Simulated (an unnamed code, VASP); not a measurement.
## Two plane-wave programs on InAs

The input INCAR:

```
SYSTEM = InAs
ALGO     = Normal         ! electronic algorithm
EDIFF    = 1E-6           ! SCF threshold, eV
ENCUT    = 500            ! plane-wave cutoff, eV
GGA      = CA             ! functional
GGA_COMPAT= .FALSE.      
ISIF     = 2              ! what is computed and relaxed
ISMEAR   = 0              ! smearing method
LASPH    = .TRUE.         ! aspherical terms in the spheres
LCHARG   = .TRUE.         ! write CHGCAR
LELF     = .TRUE.         ! ELF
LREAL    = .FALSE.        ! projectors in reciprocal space
LVHAR    = .TRUE.       
LWAVE    = .FALSE.        ! write WAVECAR
NBANDS   = 16             ! bands
NELM     = 120            ! most SCF steps
PREC     = Accurate       ! precision mode
SIGMA    = 0.15           ! smearing width, eV
```

File KPOINTS:

```
k-points
0
G
  14 14 14
  0 0 0
```

POSCAR

```
InAs
1.0
    0.0000000000      2.8010896874      2.8010896874
    2.8010896874      0.0000000000      2.8010896874
    2.8010896874      2.8010896874      0.0000000000
In As
1 1
Direct
    0.4664546356      0.5335453644      0.5335453644
    0.0514085645     -0.0514085645     -0.0514085645
```

Input for the unnamed code:

```yaml
crystal:
  lattice:
    - [0.0, 2.8010896874, 2.8010896874]
    - [2.8010896874, 0.0, 2.8010896874]
    - [2.8010896874, 2.8010896874, 0.0]
  atoms:
    - { symbol: In, position: [0.4664546356, 0.5335453644, 0.5335453644] }
    - { symbol: As, position: [0.0514085645, -0.0514085645, -0.0514085645] }
basis:
  ecutwfc: 420
kpoints:
  mp_grid: { grid: [14, 14, 14] }
hamiltonian:
  xc: lda
  pseudopotentials: { kind: paw, paw: { folder: soft_1 } }
scf:
  occupations: { method: gaussian, width: 0.15 }
output:
  forces: true
  stress: true
  eigenvalues: true
```

Change from the starting cell: mode 4 frozen in at -0.288 Å and mode 5 at +0.000 Å (largest displacements).

Alike in both runs: task single point; functional LDA; k mesh 14 × 14 × 14; occupations gaussian, width 0.15 eV; no spin polarisation.

```csv
,VASP,unnamed code
version,VASP 6.6.1,unnamed code
potentials or method,"VASP PAW LDA potentials, release 64 (In_d, As), cutoff 500 eV","scalar-relativistic, plane waves, PAW"
valence electrons in the cell,18,28
```

The unnamed code gave:

* gap on the k mesh at the Fermi level (eV): none
* pressure (GPa): 7.5
* traceless stress, the component that is largest in VASP (GPa): 20.40
* rms of the force components (eV/Å): 1.853

Problem. Estimate VASP's values.

Solution. gap on the k mesh at the Fermi level (eV): none; pressure (GPa): 7.8; traceless stress, the component that is largest in VASP (GPa): 20.55; rms of the force components (eV/Å): 1.873.

LDA's correlation is that of Perdew and Zunger in VASP and of Perdew and Wang (1992) in the unnamed code. Atom by atom the forces differ by 0.020 eV/Å (rms over components). A gap of «none» marks a metal or a gap that the smearing closes. VASP's potentials hold 18 valence electrons a cell and the unnamed code's 28, so a difference there can come from the potentials and not from the codes.

Run times:

|  | unnamed code | VASP |
| --- | --- | --- |
| wall time | 34 s | not given |
| run on | 1 thread | 1 core |
| processor | Arm Neoverse N1 | Intel Xeon Platinum 8488C (Sapphire Rapids) |
| launch command | `dft run input.yaml --threads 1 --pin off --max-ram 2048MiB --backend cpu --events-out ev --progress --plain --runs-dir out` | `mpirun -np 1 vasp_std > vasp.out` |

Each time is that of a single run on a shared host, so it is rough. A run may also have computed things that aren't shown. The unnamed code was a development build. These times show the scale of the cost.
